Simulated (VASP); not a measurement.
Write the native input for VASP 6.6.1 that does the following.

```yaml
Task: single point
Functional: PBEsol
Potentials_or_basis: VASP PAW PBE potentials, release 64 (Sb)
Cutoff: 400 eV
k_mesh: 12 × 12 × 1
Occupations: gaussian, width 0.04 eV
Spin: no spin polarisation
Dipole_correction: yes
Further_INCAR_settings: ALGO = Normal; EDIFF = 1e-06; NBANDS = 12; NELMDL = -8
```

The structure of Sb lies in POSCAR:

```
Sb
1.0
    4.0187824016      0.0000000000      0.0000000000
   -2.0093912008      3.4803676520      0.0000000000
    0.0000000000      0.0000000000     25.6100000000
Sb
2
Direct
    0.3333333333      0.6666666667      0.6302391965
    0.6666666667      0.3333333333      0.6944665264
```

The input as run:

INCAR

```
SYSTEM = Sb
  PREC = Accurate
  ENCUT = 400
  EDIFF = 1E-6
  ISMEAR = 0
  SIGMA = 0.04
  LREAL = .FALSE.
  LASPH = .TRUE.
  NELM = 120
  ALGO = Normal
  ISIF = 2
  LWAVE = .FALSE.
  LCHARG = .FALSE.
  LDIPOL = .TRUE.
  IDIPOL = 3
  DIPOL = 0.5 0.5 0.662
  GGA = PS
  NBANDS = 12
  GGA_COMPAT = .FALSE.
  NELMDL = -8
```

KPOINTS

```
regular mesh
0
G
  12 12 1
  0 0 0
```

Potentials or basis: VASP PAW PBE potentials, release 64 (Sb).

Run with:

```console
$ cat potpaw_PBE.64/Sb/POTCAR > POTCAR
$ mpirun -np 1 vasp_std > vasp.out
```

It gave:

| Quantity | Value |
| --- | --- |
| Largest force | 0.108 eV/Å |
| Band gap on the k mesh | 1.09 eV (least direct gap 1.69 eV) |

Caveat: the PAW data sets were made with another functional, which shifts forces and pressure a little; spin-orbit coupling is left out, which moves the levels of the heavy elements.

Wall time 66 s on 1 thread of Intel Xeon 8481C (shared host), peak memory 0.33 GiB.
